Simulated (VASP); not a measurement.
# TaSi5B2 in VASP: notebook

The runs below take TaSi5B2 through single point, with PBE.

Program: VASP 6.6.1. These are calculated values, not measurements. Logs are shortened: lines on timing, memory, paths and dates and some standing lists are left out, and cuts for length are marked.

## 1. The cell of the first run

It takes space group I4/mmm (No. 139, tetragonal). Conventional cell: a = 6.866 Å, b = 6.866 Å, c = 4.960 Å, α = 90.00°, β = 90.00°, γ = 90.00°. Ta (site symmetry 4/mmm) has 14 Si at 2.48 to 3.39 Å and 4 B at 3.43 Å within 3.5 Å. Si (site symmetry m2m) has 3 Si at 2.30 to 2.49 Å and 2 B at 2.43 Å and 1 Ta at 2.55 Å within 3.0 Å. Si (site symmetry 4/mmm) has 4 Si at 2.30 Å and 2 Ta at 2.48 Å within 3.0 Å. B (site symmetry mmm) has 4 Si at 2.43 Å and 2 B at 2.48 Å within 3.2 Å.

The cell was built from a structure type or drawn by symmetry, and may not be a known phase.

## 2. Single point, PBE

INCAR reads:

```
PREC = Accurate
ENCUT = 500
EDIFF = 1E-6
ISMEAR = 0
SIGMA = 0.2
LREAL = F
LASPH = T
NELM = 120
ALGO = Normal
ISIF = 2
LWAVE = F
LCHARG = F
GGA = PE
NBANDS = 28
GGA_COMPAT = F
```

KPOINTS reads:

```
Automatic mesh
0
Gamma
  4 4 4
```

POSCAR reads:

```
TaSi5B2
1.0
   -3.4331891392      3.4331891392      2.4799718523
    3.4331891392     -3.4331891392      2.4799718523
    3.4331891392      3.4331891392     -2.4799718523
Ta Si B
1 5 2
Direct
    0.0000000000      0.0000000000      0.0000000000
    0.2627081647      0.2627081647      0.5254163294
    0.7372918353      0.7372918353      0.4745836706
    0.2627081647      0.7372918353      0.0000000000
    0.7372918353      0.2627081647      0.0000000000
    0.5000000000      0.5000000000      0.0000000000
    0.5000000000      0.0000000000      0.5000000000
    0.0000000000      0.5000000000      0.5000000000
```

Potentials or basis: VASP PAW PBE potentials, release 64 (Ta_pv, Si, B).

The run is started by

```console
cat potpaw_PBE.64/Ta_pv/POTCAR potpaw_PBE.64/Si/POTCAR potpaw_PBE.64/B/POTCAR > POTCAR
mpirun -np 1 vasp_std > vasp.out
```

OUTCAR:

```text
PREC = Accurate
   ENCUT = 500
   EDIFF = 1E-6
   ISMEAR = 0
   LREAL = F
   LASPH = T
   NELM = 120
   ISIF = 2
   GGA = PE

 ion  position               nearest neighbor table
   1  0.000  0.000  0.000-   6 2.48   6 2.48   5 2.55   2 2.55   3 2.55   4 2.55
   2  0.263  0.263  0.525-   6 2.30   7 2.43   8 2.43   3 2.49   3 2.49   1 2.55
   3  0.737  0.737  0.475-   6 2.30   7 2.43   8 2.43   2 2.49   2 2.49   1 2.55
   4  0.263  0.737  0.000-   6 2.30   7 2.43   8 2.43   5 2.49   5 2.49   1 2.55
   5  0.737  0.263  0.000-   6 2.30   8 2.43   7 2.43   4 2.49   4 2.49   1 2.55
   6  0.500  0.500  0.000-   2 2.30   3 2.30   4 2.30   5 2.30   1 2.48   1 2.48
   7  0.500  0.000  0.500-   2 2.43   3 2.43   5 2.43   4 2.43
   8  0.000  0.500  0.500-   2 2.43   3 2.43   4 2.43   5 2.43

  LATTYP: Found a body centered tetragonal cell.
 ALAT       =     6.8663782784
 C/A-ratio  =     0.7223522363

  Lattice vectors:

 A1 = (  -3.4331891392,   3.4331891392,   2.4799718523)
 A2 = (   3.4331891392,  -3.4331891392,   2.4799718523)
 A3 = (   3.4331891392,   3.4331891392,  -2.4799718523)

Analysis of symmetry for initial positions (statically):
=====================================================================
 Subroutine PRICEL returns:
 Original cell was already a primitive cell.

 Routine SETGRP: Setting up the symmetry group for a
 body centered tetragonal supercell.

 Subroutine GETGRP returns: Found 16 space group operations
 (whereof 16 operations were pure point group operations)
 out of a pool of 16 trial point group operations.

The static configuration has the point symmetry D_4h.

Analysis of symmetry for dynamics (positions and initial velocities):
=====================================================================
 Subroutine PRICEL returns:
 Original cell was already a primitive cell.

 Routine SETGRP: Setting up the symmetry group for a
 body centered tetragonal supercell.

 Subroutine GETGRP returns: Found 16 space group operations
 (whereof 16 operations were pure point group operations)
 out of a pool of 16 trial point group operations.

The dynamic configuration has the point symmetry D_4h.

 Subroutine INISYM returns: Found 16 space group operations
 (whereof 16 operations are pure point group operations),
 and found     1 'primitive' translations

----------------------------------------------------------------------------------------

                                     Primitive cell

  volume of cell :     116.9236

  direct lattice vectors                    reciprocal lattice vectors
    -3.433189139  3.433189139  2.479971852     0.000000000  0.145637184  0.201615192
     3.433189139 -3.433189139  2.479971852     0.145637184  0.000000000  0.201615192
     3.433189139  3.433189139 -2.479971852     0.145637184  0.145637184  0.000000000

  length of vectors
     5.451957054  5.451957054  5.451957054     0.248714445  0.248714445  0.205962081

  position of ions in fractional coordinates (direct lattice)
     0.000000000  0.000000000  0.000000000
     0.262708165  0.262708165  0.525416329
     0.737291835  0.737291835  0.474583671
     0.262708165  0.737291835  0.000000000
     0.737291835  0.262708165  0.000000000
     0.500000000  0.500000000  0.000000000
     0.500000000  0.000000000  0.500000000
     0.000000000  0.500000000  0.500000000

  ion indices of the primitive-cell ions
   primitive index   ion index
                 1           1
                 2           2
                 3           3
                 4           4
                 5           5
                 6           6
                 7           7
                 8           8

----------------------------------------------------------------------------------------

 KPOINTS: Automatic mesh

Automatic generation of k-mesh.
 Grid dimensions read from file:
 generate k-points for:    4    4    4

 Generating k-lattice:

  Cartesian coordinates                     Fractional coordinates (reciprocal lattice)
     0.000000000  0.036409296  0.050403798     0.250000000  0.000000000  0.000000000
     0.036409296  0.000000000  0.050403798     0.000000000  0.250000000  0.000000000
     0.036409296  0.036409296  0.000000000     0.000000000  0.000000000  0.250000000

  Length of vectors
     0.062178611  0.062178611  0.051490520

  Shift w.r.t. Gamma in fractional coordinates (k-lattice)
     0.000000000  0.000000000  0.000000000

 Subroutine IBZKPT returns following result:
 ===========================================

 Found     13 irreducible k-points:

 Following reciprocal coordinates:
            Coordinates               Weight
  0.000000  0.000000  0.000000      1.000000
  0.250000  0.000000 -0.000000      8.000000
  0.500000  0.000000 -0.000000      4.000000
  0.250000  0.250000 -0.000000      8.000000
  0.500000  0.250000 -0.000000     16.000000
 -0.250000  0.250000  0.000000      4.000000
  0.500000  0.500000 -0.000000      2.000000
  0.250000  0.250000  0.250000      2.000000
 -0.250000  0.250000  0.250000      4.000000
  0.500000  0.500000  0.250000      4.000000
 -0.250000  0.500000  0.250000      8.000000
 -0.250000 -0.250000  0.250000      2.000000
  0.500000  0.500000  0.500000      1.000000
   k-points           NKPTS =     13   k-points in BZ     NKDIM =     13   number of bands    NBANDS=     28
   number of dos      NEDOS =    301   number of ions     NIONS =      8
   total plane-waves  NPLWV =  64000
   dimension x,y,z NGX =    40 NGY =   40 NGZ =   40
   dimension x,y,z NGXF=    80 NGYF=   80 NGZF=   80
   ions per type =               1   5   2
   NGX,Y,Z   is equivalent  to a cutoff of  12.20, 12.20, 12.20 a.u.
   NGXF,Y,Z  is equivalent  to a cutoff of  24.39, 24.39, 24.39 a.u.
 SYSTEM =  unknown system
   PREC   = accura    normal or accurate (medium, high low for compatibility)
   ISTART =      0    job   : 0-new  1-cont  2-samecut
   ICHARG =      2    charge: 1-file 2-atom 10-const
   ISPIN  =      1    spin polarized calculation?
   LNONCOLLINEAR =      F non collinear calculations
   LSORBIT =      F    spin-orbit coupling
   LASPH  =      T    aspherical Exc in radial PAW
   ENCUT  =  500.0 eV  36.75 Ry    6.06 a.u.   9.94  9.94  9.94*2*pi/ulx,y,z
   NELM   =    120;   NELMIN=  2; NELMDL= -5     # of ELM steps
   EDIFF  = 0.1E-05   stopping-criterion for ELM
   LREAL  =      F    real-space projection
   EDIFFG = 0.1E-04   stopping-criterion for IOM
   NSW    =      0    number of steps for IOM
   IBRION =     -1    ionic relax: 0-MD 1-quasi-New 2-CG
   NFREE  =      0    steps in history (QN), initial steepest desc. (CG)
   ISIF   =      2    stress and relaxation
   ISYM   =      2    0-nonsym 1-usesym 2-fastsym
   POTIM  = 0.5000    time-step for ionic-motion
   TEBEG  =    0.0;   TEEND  =   0.0 temperature during run
   PSTRESS=    0.0 pullay stress
   NELECT =      37.0000    total number of electrons
   NUPDOWN=      -1.0000    fix difference up-down
   EMIN   =  10.00;   EMAX   =-10.00  energy-range for DOS
   EFERMI =   0.00;   METHOD = LEGACY
   ISMEAR =     0;   SIGMA  =   0.20  broadening in eV -4-tet -1-fermi 0-gaus
   EFERMI_NEDOS =   21; number of points for ismear=-14 and -15
   IALGO  =     38    algorithm
   IMIX   =      4    mixing-type and parameters
     AMIX     =   0.40;   BMIX     =  1.00
     AMIX_MAG =   1.60;   BMIX_MAG =  1.00
  volume/ion in A,a.u.               =      14.62        98.63
  Fermi-wavevector in a.u.,A,eV,Ry     =   1.115599  2.108176 16.933273  1.244560
  Thomas-Fermi vector in A             =   2.252205
   LORBIT       =      0    0 simple, 1 ext, 2 COOP (PROOUT), +10 PAW based schemes
   GGA     = PE    functional components
   LHFCALC =     F    Hartree Fock is set to
   AEXX    =    0.0000 exact exchange contribution
   IVDW    =     0    specifies the selected vdW correction
   LEPSILON=     F    determine dielectric tensor
   LRPA    =     F    only Hartree local field effects (RPA)
 non-spin polarized calculation
 Gauss-broadening in eV      SIGMA  =   0.20
  energy-cutoff  :      500.00
  volume of cell :      116.92
 maximum number of plane-waves:      3002
   NGX = 19   NGY = 19   NGZ = 19

 number of electron      37.0000002 magnetization

 Free energy of the ion-electron system (eV)
  ---------------------------------------------------
  ext. energy  EPLUGINS =         0.00000000
  ---------------------------------------------------
  free energy    TOTEN  =       -45.05286527 eV

  energy without entropy =      -44.98664696  energy(sigma->0) =      -45.01975611

 E-fermi :   7.4176     XC(G=0): -10.9964

 val. band max:        7.3855690029   @ k =   0.0000   0.0000   0.0000
 cond. band min:       7.4681828867   @ k =   0.0000   0.0000   0.0000
 fundamental gap:      0.0826138838
 Fermi energy:         7.4176047344

 k-point     1 :       0.0000    0.0000    0.0000
  band No.  band energies     occupation
      1     -27.4352      2.00000
      2     -27.3419      2.00000
      3     -27.3419      2.00000
      4      -5.6329      2.00000
      5      -1.4816      2.00000
      6      -0.5949      2.00000
[... 20 lines left out ...]
     27      11.8722      0.00000
     28      12.4961      0.00000

 k-point     2 :       0.2500    0.0000   -0.0000
  band No.  band energies     occupation
      1     -27.4381      2.00000
      2     -27.3422      2.00000
      3     -27.3422      2.00000
      4      -5.0848      2.00000
      5      -1.5625      2.00000
      6      -1.3829      2.00000
[... 20 lines left out ...]
     27      11.3520      0.00000
     28      12.2406      0.00000

 k-point     3 :       0.5000    0.0000   -0.0000
  band No.  band energies     occupation
      1     -27.4410      2.00000
      2     -27.3424      2.00000
      3     -27.3424      2.00000
      4      -3.9157      2.00000
      5      -2.9707      2.00000
      6      -1.5935      2.00000
[... 275 lines left out ...]
      3     -27.3424      2.00000
      4      -4.2777      2.00000
      5      -1.7188      2.00000
      6      -1.7188      2.00000
[... 20 lines left out ...]
     27      10.9930      0.00000
     28      11.4094      0.00000

 k-point    13 :       0.5000    0.5000    0.5000
  band No.  band energies     occupation
      1     -27.4355      2.00000
      2     -27.3432      2.00000
      3     -27.3432      2.00000
      4      -3.3894      2.00000
      5      -2.9250      2.00000
      6      -2.9250      2.00000
[... 20 lines left out ...]
     27      10.7369      0.00000
     28      12.7820      0.00000

------------------------ aborting loop because EDIFF is reached ----------------------------------------

  FORCE on cell =-STRESS in cart. coord.  units (eV):
  Direction    XX          YY          ZZ          XY          YZ          ZX
  --------------------------------------------------------------------------------------
  -------------------------------------------------------------------------------------
  Total        0.2655265      0.2655265     -0.2038471      0.0000000     -0.0000000      0.0000000
  in kB        3.6384491      3.6384491     -2.7932704      0.0000000     -0.0000000      0.0000000
  external PRESSURE =       1.4945426 kB  Pullay stress =       0.0000000 kB

 VOLUME and BASIS-vectors are now :
 -----------------------------------------------------------------------------
  energy-cutoff  :      500.00
  volume of cell :      116.92
      direct lattice vectors                 reciprocal lattice vectors
    -3.433189139  3.433189139  2.479971852     0.000000000  0.145637184  0.201615192
     3.433189139 -3.433189139  2.479971852     0.145637184  0.000000000  0.201615192
     3.433189139  3.433189139 -2.479971852     0.145637184  0.145637184  0.000000000

 POSITION                                       TOTAL-FORCE (eV/Angst)
 -----------------------------------------------------------------------------------
      0.00000      0.00000      0.00000         0.000000      0.000000     -0.000000
      1.80385      1.80385      0.00000        -0.046359     -0.046359     -0.000000
      1.62934      1.62934      2.47997         0.046359      0.046359     -0.000000
      1.62934     -1.62934      2.47997         0.046359     -0.046359      0.000000
     -1.62934      1.62934      2.47997        -0.046359      0.046359      0.000000
      0.00000      0.00000      2.47997         0.000000      0.000000     -0.000000
      0.00000      3.43319      0.00000        -0.000000      0.000000     -0.000000
      3.43319      0.00000      0.00000        -0.000000      0.000000     -0.000000
 -----------------------------------------------------------------------------------
    total drift:                                0.000000      0.000000      0.000000

  FREE ENERGIE OF THE ION-ELECTRON SYSTEM (eV)
  ---------------------------------------------------
  free  energy   TOTEN  =       -45.0528652677 eV

  energy  without entropy=      -44.9866469581  energy(sigma->0) =      -45.01975611
```

It took 56 s on 1 thread of AMD EPYC 7R43 (Zen 3), shared host; peak memory 0.21 GiB.

What came out:

```
Free energy            : -45.0529 eV
Pressure               : 0.1 GPa
Largest force          : 0.066 eV/Å
Band gap on the k mesh : zero (an odd number of electrons rules out a gap without spin polarisation)
```

Forces on the atoms (eV/Å):
```
Ta   0.000  0.000  0.000
Si  -0.046 -0.046  0.000
Si   0.046  0.046  0.000
Si   0.046 -0.046  0.000
Si  -0.046  0.046  0.000
Si   0.000  0.000  0.000
B    0.000  0.000  0.000
B    0.000  0.000  0.000
```

Caveat: the k points lie up to 0.39 Å⁻¹ apart, too coarse for converged energies and pressures of a metal; spin-orbit coupling is left out, which moves the levels of the heavy elements.

(Continued in part 2 of 2.)
